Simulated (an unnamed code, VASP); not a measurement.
ZnO: VASP beside the unnamed code

```
Zn O
1.0
     3.18718    0.00000    0.00000
    -1.59359    2.76018    0.00000
     0.00000    0.00000    5.15319
Zn O
2 2
Cartesian
  0.0000 1.8401 0.0095
  1.5936 0.9201 2.5861
  0.0000 1.8401 1.8430
  1.5936 0.9201 4.4196
```

Alike in both runs: task single point; functional LDA; k mesh 12 × 12 × 6; occupations gaussian, width 0.05 eV; no spin polarisation.

|  | VASP | unnamed code |
| --- | --- | --- |
| version | VASP 6.6.1 | unnamed code |
| potentials or method | VASP PAW LDA potentials, release 64 (Zn, O), cutoff 520 eV | scalar-relativistic, plane waves, PAW |
| valence electrons in the cell | 36 | 36 |

```tsv
	VASP	unnamed code	unnamed code less VASP
gap on the k mesh at the Fermi level (eV)	0.88	0.87	-0.012
least direct gap on the mesh (eV)	0.88	0.87	-0.012
pressure (GPa)	2.6	1.4	-1.20
traceless stress, the component that is largest in VASP (GPa)	11.41	10.67	-0.740
rms of the force components (eV/Å)	0.752	0.713	-0.0393
```

LDA's correlation is that of Perdew and Zunger in VASP and of Perdew and Wang (1992) in the unnamed code. Atom by atom the forces differ by 0.039 eV/Å (rms over components).

Time and hardware:

- unnamed code: 29 s of wall time on 1 thread of an Arm Neoverse N1, started by `dft run input.yaml --threads 1 --pin off --max-ram 2048MiB --backend cpu --events-out ev --progress --plain --runs-dir out`.

Each time is that of a single run on a host shared with other jobs, which can slow it. A time includes anything else that the run computed. The unnamed code was a development build. These times show the scale of the cost.
